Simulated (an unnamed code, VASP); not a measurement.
# One calculation of PbSe, two programs

```
Pb Se
1.0
     4.31555    0.00000    0.00000
     0.00000    4.31555    0.00000
     0.00000    0.00000   27.20621
Pb Se
5 5
Direct
  0.50000 0.50000 0.27567
  0.00000 0.00000 0.38784
  0.50000 0.50000 0.50000
  0.00000 0.00000 0.61216
  0.50000 0.50000 0.72433
  0.00000 0.00000 0.27567
  0.50000 0.50000 0.38784
  0.00000 0.00000 0.50000
  0.50000 0.50000 0.61216
  0.00000 0.00000 0.72433
```

Alike in both runs: task relaxation of the atoms; functional PBEsol; k mesh 8 × 8 × 1; occupations gaussian, width 0.05 eV; no spin polarisation.

|  | VASP | unnamed code |
| --- | --- | --- |
| version | VASP 6.6.1 | unnamed code |
| potentials or method | VASP PAW PBE potentials, release 64 (Pb_d, Se) | scalar-relativistic, plane waves, PAW |
| plane-wave cutoff (eV) | 520 | 420 |
| valence electrons in the cell | 100 | 150 |

The unnamed code gave:

| Quantity | Value |
| --- | --- |
| gap on the k mesh at the Fermi level, each at its own relaxed structure (eV) | 0.62 |

Problem. Which values does VASP return?

Solution. gap on the k mesh at the Fermi level, each at its own relaxed structure (eV): 0.61.

VASP's potentials were made for PBE, not for PBEsol. VASP's potentials hold 100 valence electrons a cell and the unnamed code's 150, so a difference there can come from the potentials and not from the codes. The unnamed code's warnings: xc potential rough in thin density.

Spin-orbit coupling is off throughout.

Time and hardware:

- unnamed code: 5.7 min of wall time on 1 thread of an Intel Xeon at 2.7 GHz, started by `dft run input.yaml --threads 1 --pin off --max-ram 2560MiB --backend cpu --events-out ev --progress --plain --runs-dir out`.

Each time is that of a single run on a host shared with other jobs, which can slow it. The unnamed code's time covers its whole relaxation, of 4 steps. The unnamed code was a development build.
